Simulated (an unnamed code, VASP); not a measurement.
## Two plane-wave programs on CsCl

File INCAR:

```
  PREC = Accurate
  ENCUT = 500
  EDIFF = 1E-6
  ISMEAR = 0
  SIGMA = 0.02
  LREAL = False
  LASPH = True
  NELM = 120
  ALGO = Normal
  ISIF = 2
  LWAVE = False
  LCHARG = True
  GGA = PS
  LELF = True
  LVHAR = True
  NBANDS = 15
  GGA_COMPAT = False
```

Contents of KPOINTS:

```
regular mesh
0
Gamma
  6 6 6
```

Contents of POSCAR:

```
CsCl
1.0
    0.0000000000      3.4483987971      3.4483987971
    3.4483987971      0.0000000000      3.4483987971
    3.4483987971      3.4483987971      0.0000000000
Cs Cl
1 1
Direct
    0.0000000000      0.0000000000      0.0000000000
    0.5000000000      0.5000000000      0.5000000000
```

Input for the unnamed code:

```yaml
crystal:
  lattice:
    - [0.0, 3.4483987971, 3.4483987971]
    - [3.4483987971, 0.0, 3.4483987971]
    - [3.4483987971, 3.4483987971, 0.0]
  atoms:
    - { symbol: Cs, position: [0.0, 0.0, 0.0] }
    - { symbol: Cl, position: [0.5, 0.5, 0.5] }
basis:
  ecutwfc: 420
kpoints:
  mp_grid: { grid: [6, 6, 6] }
  band_path: { path: [VBM, CBM], npoints: 2 }
hamiltonian:
  xc: pbesol
scf:
  occupations: { method: gaussian, width: 0.02 }
output:
  forces: true
  stress: true
  eigenvalues: true
checkpoint:
  read: start.run
  write: ck
  compress: false
  write_wavefunctions: false
  write_every: 100000
```

Alike in both runs: task single point; functional PBEsol; k mesh 6 × 6 × 6; occupations gaussian, width 0.02 eV; no spin polarisation.

```csv
,VASP,unnamed code
version,VASP 6.6.1,unnamed code
potentials or method,"VASP PAW PBE potentials, release 64 (Cs_sv, Cl), cutoff 500 eV","scalar-relativistic, plane waves, PAW"
valence electrons in the cell,16,16
```

|  | VASP | unnamed code | unnamed code less VASP |
| --- | --- | --- | --- |
| gap on the k mesh at the Fermi level (eV) | 4.88 | 4.89 | +0.007 |
| least direct gap on the mesh (eV) | 4.93 | 4.95 | +0.014 |
| pressure (GPa) | 0.0 | 0.0 | -0.02 |

VASP's potentials were made for PBE, not for PBEsol. The functional is the same, so the differences come from potentials, cutoffs and numerics.

Neither program's run includes spin-orbit coupling.
